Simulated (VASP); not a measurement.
# AlCo (P4/mmm) in VASP: single point with PBEsol

Aim: the single point of AlCo with PBEsol.

All numbers are computed with VASP 6.6.1; they aren't measurements. Logs are shortened: lines on timing, memory, paths and dates and some standing lists are left out, and cuts for length are marked.

**1. The cell of the first run**

It takes space group P4/mmm (No. 123, tetragonal). Conventional cell: a = 2.964 Å, b = 2.964 Å, c = 2.681 Å, α = 90.00°, β = 90.00°, γ = 90.00°. Within 3.3 Å of Al (site symmetry 4/mmm) lie 8 Co at 2.49 Å and 6 Al at 2.68 to 2.96 Å. Co (site symmetry 4/mmm) has 8 Al at 2.49 Å and 6 Co at 2.68 to 2.96 Å within 3.3 Å.

**2. Single point, PBEsol (strain +0.050 along x and y, -0.050 along z)**

File INCAR:

```
PREC = Accurate
ENCUT = 520
EDIFF = 1E-7
ISMEAR = 0
SIGMA = 0.15
LREAL = False
LASPH = True
NELM = 100
ALGO = Fast
ISIF = 2
LWAVE = False
LCHARG = False
GGA = PS
NBANDS = 13
```

File KPOINTS:

```
regular mesh
0
Gamma
  22 22 22
```

File POSCAR:

```
AlCo
1.0
    2.9637148128      0.0000000000      0.0000000000
    0.0000000000      2.9637148128      0.0000000000
    0.0000000000      0.0000000000      2.6814562592
Al Co
1 1
Direct
    0.0000000000      0.0000000000      0.0000000000
    0.5000000000      0.5000000000      0.5000000000
```

Potentials or basis: VASP PAW PBE potentials, release 64 (Al, Co).

Command:

```bash
$ cat potpaw_PBE.64/Al/POTCAR potpaw_PBE.64/Co/POTCAR > POTCAR
$ mpirun -np 1 vasp_std > vasp.out
```

OUTCAR:

```text
PREC = Accurate
   ENCUT = 520
   EDIFF = 1E-7
   ISMEAR = 0
   LREAL = False
   LASPH = True
   NELM = 100
   ISIF = 2
   GGA = PS

 ion  position               nearest neighbor table
   1  0.000  0.000  0.000-   2 2.49   2 2.49   2 2.49   2 2.49   2 2.49   2 2.49   2 2.49   2 2.49

   2  0.500  0.500  0.500-   1 2.49   1 2.49   1 2.49   1 2.49   1 2.49   1 2.49   1 2.49   1 2.49

  LATTYP: Found a simple tetragonal cell.
 ALAT       =     2.9637148128
 C/A-ratio  =     0.9047619048

  Lattice vectors:

 A1 = (   2.9637148128,   0.0000000000,   0.0000000000)
 A2 = (   0.0000000000,   2.9637148128,   0.0000000000)
 A3 = (   0.0000000000,   0.0000000000,   2.6814562592)

Analysis of symmetry for initial positions (statically):
=====================================================================
 Subroutine PRICEL returns:
 Original cell was already a primitive cell.

 Routine SETGRP: Setting up the symmetry group for a
 simple tetragonal supercell.

 Subroutine GETGRP returns: Found 16 space group operations
 (whereof 16 operations were pure point group operations)
 out of a pool of 16 trial point group operations.

The static configuration has the point symmetry D_4h.

Analysis of symmetry for dynamics (positions and initial velocities):
=====================================================================
 Subroutine PRICEL returns:
 Original cell was already a primitive cell.

 Routine SETGRP: Setting up the symmetry group for a
 simple tetragonal supercell.

 Subroutine GETGRP returns: Found 16 space group operations
 (whereof 16 operations were pure point group operations)
 out of a pool of 16 trial point group operations.

The dynamic configuration has the point symmetry D_4h.

 Subroutine INISYM returns: Found 16 space group operations
 (whereof 16 operations are pure point group operations),
 and found     1 'primitive' translations

----------------------------------------------------------------------------------------

                                     Primitive cell

  volume of cell :      23.5529

  direct lattice vectors                    reciprocal lattice vectors
     2.963714813  0.000000000  0.000000000     0.337414381  0.000000000  0.000000000
     0.000000000  2.963714813  0.000000000     0.000000000  0.337414381  0.000000000
     0.000000000  0.000000000  2.681456259     0.000000000  0.000000000  0.372931685

  length of vectors
     2.963714813  2.963714813  2.681456259     0.337414381  0.337414381  0.372931685

  position of ions in fractional coordinates (direct lattice)
     0.000000000  0.000000000  0.000000000
     0.500000000  0.500000000  0.500000000

  ion indices of the primitive-cell ions
   primitive index   ion index
                 1           1
                 2           2

----------------------------------------------------------------------------------------

 KPOINTS: regular mesh

Automatic generation of k-mesh.
 Grid dimensions read from file:
 generate k-points for:   22   22   22

 Generating k-lattice:

  Cartesian coordinates                     Fractional coordinates (reciprocal lattice)
     0.015337017  0.000000000  0.000000000     0.045454545  0.000000000  0.000000000
     0.000000000  0.015337017  0.000000000     0.000000000  0.045454545  0.000000000
     0.000000000  0.000000000  0.016951440     0.000000000  0.000000000  0.045454545

  Length of vectors
     0.015337017  0.015337017  0.016951440

  Shift w.r.t. Gamma in fractional coordinates (k-lattice)
     0.000000000  0.000000000  0.000000000

 Subroutine IBZKPT returns following result:
 ===========================================

 Found    936 irreducible k-points:

 Following reciprocal coordinates:
            Coordinates               Weight
  0.000000  0.000000  0.000000      1.000000
  0.045455  0.000000  0.000000      4.000000
  0.090909  0.000000  0.000000      4.000000
  0.136364  0.000000  0.000000      4.000000
  0.181818  0.000000  0.000000      4.000000
  0.227273  0.000000  0.000000      4.000000
[... 16 lines left out ...]
  0.500000  0.045455  0.000000      4.000000
  0.090909  0.090909  0.000000      4.000000
 [... further k-points ...]
   k-points           NKPTS =    936   k-points in BZ     NKDIM =    936   number of bands    NBANDS=     13
   number of dos      NEDOS =    301   number of ions     NIONS =      2
   total plane-waves  NPLWV =  11520
   dimension x,y,z NGX =    24 NGY =   24 NGZ =   20
   dimension x,y,z NGXF=    48 NGYF=   48 NGZF=   40
   ions per type =               1   1
   NGX,Y,Z   is equivalent  to a cutoff of  13.46, 13.46, 12.40 a.u.
   NGXF,Y,Z  is equivalent  to a cutoff of  26.93, 26.93, 24.80 a.u.
 SYSTEM =  unknown system
   PREC   = accura    normal or accurate (medium, high low for compatibility)
   ISTART =      0    job   : 0-new  1-cont  2-samecut
   ICHARG =      2    charge: 1-file 2-atom 10-const
   ISPIN  =      1    spin polarized calculation?
   LNONCOLLINEAR =      F non collinear calculations
   LSORBIT =      F    spin-orbit coupling
   LASPH  =      T    aspherical Exc in radial PAW
   ENCUT  =  520.0 eV  38.22 Ry    6.18 a.u.   5.51  5.51  4.99*2*pi/ulx,y,z
   NELM   =    100;   NELMIN=  2; NELMDL= -5     # of ELM steps
   EDIFF  = 0.1E-06   stopping-criterion for ELM
   LREAL  =      F    real-space projection
   EDIFFG = 0.1E-05   stopping-criterion for IOM
   NSW    =      0    number of steps for IOM
   IBRION =     -1    ionic relax: 0-MD 1-quasi-New 2-CG
   NFREE  =      0    steps in history (QN), initial steepest desc. (CG)
   ISIF   =      2    stress and relaxation
   ISYM   =      2    0-nonsym 1-usesym 2-fastsym
   POTIM  = 0.5000    time-step for ionic-motion
   TEBEG  =    0.0;   TEEND  =   0.0 temperature during run
   PSTRESS=    0.0 pullay stress
   NELECT =      12.0000    total number of electrons
   NUPDOWN=      -1.0000    fix difference up-down
   EMIN   =  10.00;   EMAX   =-10.00  energy-range for DOS
   EFERMI =   0.00;   METHOD = LEGACY
   ISMEAR =     0;   SIGMA  =   0.15  broadening in eV -4-tet -1-fermi 0-gaus
   EFERMI_NEDOS =   21; number of points for ismear=-14 and -15
   IALGO  =     68    algorithm
   IMIX   =      4    mixing-type and parameters
     AMIX     =   0.40;   BMIX     =  1.00
     AMIX_MAG =   1.60;   BMIX_MAG =  1.00
  volume/ion in A,a.u.               =      11.78        79.47
  Fermi-wavevector in a.u.,A,eV,Ry     =   1.307537  2.470887 23.261250  1.709654
  Thomas-Fermi vector in A             =   2.438265
   LORBIT       =      0    0 simple, 1 ext, 2 COOP (PROOUT), +10 PAW based schemes
   GGA     = PS    functional components
   LHFCALC =     F    Hartree Fock is set to
   AEXX    =    0.0000 exact exchange contribution
   IVDW    =     0    specifies the selected vdW correction
   LEPSILON=     F    determine dielectric tensor
   LRPA    =     F    only Hartree local field effects (RPA)
 non-spin polarized calculation
 RMM-DIIS sequential band-by-band and
 Gauss-broadening in eV      SIGMA  =   0.15
  energy-cutoff  :      520.00
  volume of cell :       23.55
 maximum number of plane-waves:       650
 NGX is ok and might be reduce to    24
   NGX = 11   NGY = 11   NGZ =  9

 number of electron      11.9999996 magnetization

 Free energy of the ion-electron system (eV)
  ---------------------------------------------------
  ext. energy  EPLUGINS =         0.00000000
  ---------------------------------------------------
  free energy    TOTEN  =       -12.96565013 eV

  energy without entropy =      -12.95074345  energy(sigma->0) =      -12.95819679

 E-fermi :  10.0939     XC(G=0): -12.2979

 val. band max:       10.0929118052   @ k =   0.4545   0.2727   0.0000
 cond. band min:      10.0938826812   @ k =   0.5000   0.0455   0.0000
 fundamental gap:      0.0009708760
 Fermi energy:        10.0938587942

 k-point     1 :       0.0000    0.0000    0.0000
  band No.  band energies     occupation
      1      -0.7449      2.00000
      2       7.2364      2.00000
      3       7.3858      2.00000
      4       9.1850      2.00000
      5       9.6081      2.00000
      6       9.6081      2.00000
      7      14.9209      0.00000
      8      14.9209      0.00000
      9      18.5158      0.00000
     10      18.6661      0.00000
     11      18.8254      0.00000
     12      25.4703      0.00000
     13      30.1303      0.00000

 k-point     2 :       0.0455    0.0000    0.0000
  band No.  band energies     occupation
      1      -0.7087      2.00000
      2       7.2328      2.00000
      3       7.3894      2.00000
      4       9.1624      2.00000
      5       9.5954      2.00000
      6       9.6097      2.00000
      7      14.5919      0.00000
      8      14.9767      0.00000
      9      18.6365      0.00000
     10      18.7113      0.00000
     11      19.0476      0.00000
     12      25.5403      0.00000
     13      29.5686      0.00000

 k-point     3 :       0.0909    0.0000    0.0000
  band No.  band energies     occupation
      1      -0.6002      2.00000
      2       7.2132      2.00000
      3       7.4043      2.00000
      4       9.0982      2.00000
      5       9.5587      2.00000
      6       9.6143      1.99999
      7      13.8503      0.00000
      8      15.1404      0.00000
      9      18.6645      0.00000
     10      18.8455      0.00000
     11      19.7969      0.00000
     12      25.7586      0.00000
     13      28.5455      0.00000
[... 305 lines left out ...]
 k-point    23 :       0.5000    0.0455    0.0000
  band No.  band energies     occupation
      1       3.1309      2.00000
      2       3.5960      2.00000
      3       7.8343      2.00000
      4       8.2901      2.00000
      5       9.0482      2.00000
      6       9.6747      1.99992
      7      10.0939      0.99982
      8      18.0054      0.00000
      9      19.1903      0.00000
     10      20.7256      0.00000
     11      23.0463      0.00000
     12      23.4736      0.00000
     13      25.3326      0.00000

 k-point    24 :       0.0909    0.0909    0.0000
  band No.  band energies     occupation
      1      -0.4563      2.00000
      2       7.2160      2.00000
      3       7.4049      2.00000
      4       9.0010      2.00000
      5       9.5574      2.00000
      6       9.5731      2.00000
      7      13.9180      0.00000
      8      14.1667      0.00000
      9      19.0236      0.00000
     10      19.6540      0.00000
     11      19.9792      0.00000
     12      26.0154      0.00000
     13      27.1455      0.00000

 [... further k-points ...]
[... 5 lines left out ...]
  --------------------------------------------------------------------------------------
  -------------------------------------------------------------------------------------
  Total       -1.9744659     -1.9744659      1.0130138      0.0000000      0.0000000      0.0000000
  in kB     -134.3125766   -134.3125766     68.9100232      0.0000000      0.0000000      0.0000000
  external PRESSURE =     -66.5717100 kB  Pullay stress =       0.0000000 kB

 VOLUME and BASIS-vectors are now :
 -----------------------------------------------------------------------------
  energy-cutoff  :      520.00
  volume of cell :       23.55
      direct lattice vectors                 reciprocal lattice vectors
     2.963714813  0.000000000  0.000000000     0.337414381  0.000000000  0.000000000
     0.000000000  2.963714813  0.000000000     0.000000000  0.337414381  0.000000000
     0.000000000  0.000000000  2.681456259     0.000000000  0.000000000  0.372931685

 POSITION                                       TOTAL-FORCE (eV/Angst)
 -----------------------------------------------------------------------------------
      0.00000      0.00000      0.00000         0.000000      0.000000      0.000000
      1.48186      1.48186      1.34073         0.000000      0.000000      0.000000
 -----------------------------------------------------------------------------------
    total drift:                                0.000000     -0.000000     -0.000000

  FREE ENERGIE OF THE ION-ELECTRON SYSTEM (eV)
  ---------------------------------------------------
  free  energy   TOTEN  =       -12.9656501336 eV

  energy  without entropy=      -12.9507434544  energy(sigma->0) =      -12.95819679
```

Run time: 4.9 min. Hardware: 1 thread of Intel Xeon 8259CL, shared host; peak memory 0.4 GiB.

Results:

- Free energy: -12.9657 eV
- Pressure: -6.7 GPa
- Band gap on the k mesh: zero (bands 6 and 7 overlap by 2.74 eV)

Stress tensor (GPa, compression positive):
```
-13.43   0.00   0.00
  0.00 -13.43   0.00
  0.00   0.00   6.89
```

Levels at points of the mesh, in eV from the Fermi level:
| k point | band 2 | band 3 | band 4 | band 5 | band 6 | band 7 | band 8 | band 9 | band 10 | band 11 |
| --- | --- | --- | --- | --- | --- | --- | --- | --- | --- | --- |
| (0.00, 0.00, 0.00) | -2.86 | -2.71 | -0.91 | -0.49 | -0.49 | 4.83 | 4.83 | 8.42 | 8.57 | 8.73 |
| (0.50, 0.00, 0.00) | -6.53 | -2.26 | -1.79 | -1.05 | -0.41 | 0.00 | 8.24 | 9.41 | 10.32 | 12.90 |
| (0.50, 0.50, 0.00) | -3.02 | -2.95 | -2.95 | -0.93 | -0.93 | -0.31 | 1.84 | 2.92 | 14.53 | 16.48 |
| (0.00, 0.00, 0.50) | -5.77 | -2.07 | -1.71 | -1.71 | -0.72 | 0.90 | 8.59 | 9.75 | 9.75 | 11.39 |
| (0.50, 0.00, 0.50) | -2.78 | -2.56 | -1.94 | -1.52 | -1.43 | -0.06 | 2.92 | 3.82 | 11.96 | 14.58 |
| (0.50, 0.50, 0.50) | -3.67 | -3.67 | -0.24 | 0.11 | 2.43 | 2.43 | 2.77 | 4.15 | 4.64 | 5.78 |

Caveat: the cell differs from its parent crystal (strain +0.050 along x and y, -0.050 along z); the cell stands under tension; the PAW data sets were made with another functional, which shifts forces and pressure a little; the run has no spin polarisation.
